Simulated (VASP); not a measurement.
A run of VASP 6.6.1 is set up as follows.

Contents of INCAR:

```
  PREC = Accurate
  ENCUT = 520
  EDIFF = 1E-7
  ISMEAR = 0
  SIGMA = 0.15
  LREAL = F
  LASPH = T
  NELM = 80
  ALGO = Fast
  ISIF = 2
  LWAVE = F
  LCHARG = F
  GGA = CA
  NBANDS = 17
```

File KPOINTS:

```
regular mesh
0
Gamma
  20 20 12
```

Contents of POSCAR:

```
Ni
1.0
   -1.3590661858      1.3590661858      1.3590661858
    1.3590661858     -1.3590661858      1.3590661858
    2.7181323716      2.7181323716      0.0000000000
Ni
2
Direct
   -0.0049219893     -0.0365035135      0.0000000000
    0.5049219893      0.5365035135      0.5000000000
```

Potentials or basis: VASP PAW LDA potentials, release 64 (Ni).

Launch:

```console
$ cat potpaw_LDA.64/Ni/POTCAR > POTCAR
$ mpirun -np 1 vasp_std > vasp.out
```

Question: Predict the pressure.

Answer: 0.9 GPa.

Question: What does it give for the band gap on the k mesh?

Answer: Zero (bands 10 and 11 overlap by 0.91 eV).

Stress tensor (GPa, compression positive):
```
 1.47  0.45 -0.48
 0.45  1.47  0.48
-0.48  0.48 -0.32
```

Caveat: the cell differs from its parent crystal (atoms displaced along a vibrational mode); the run has no spin polarisation. Spin polarisation is off, so any magnetic state and its effect on volume and gap are missing.

The LDA single point behind this (2 atoms in its input) took 3.3 min (wall time) on one MPI rank of Intel Xeon 6975P-C (Granite Rapids). The host was shared, so the time is rough.
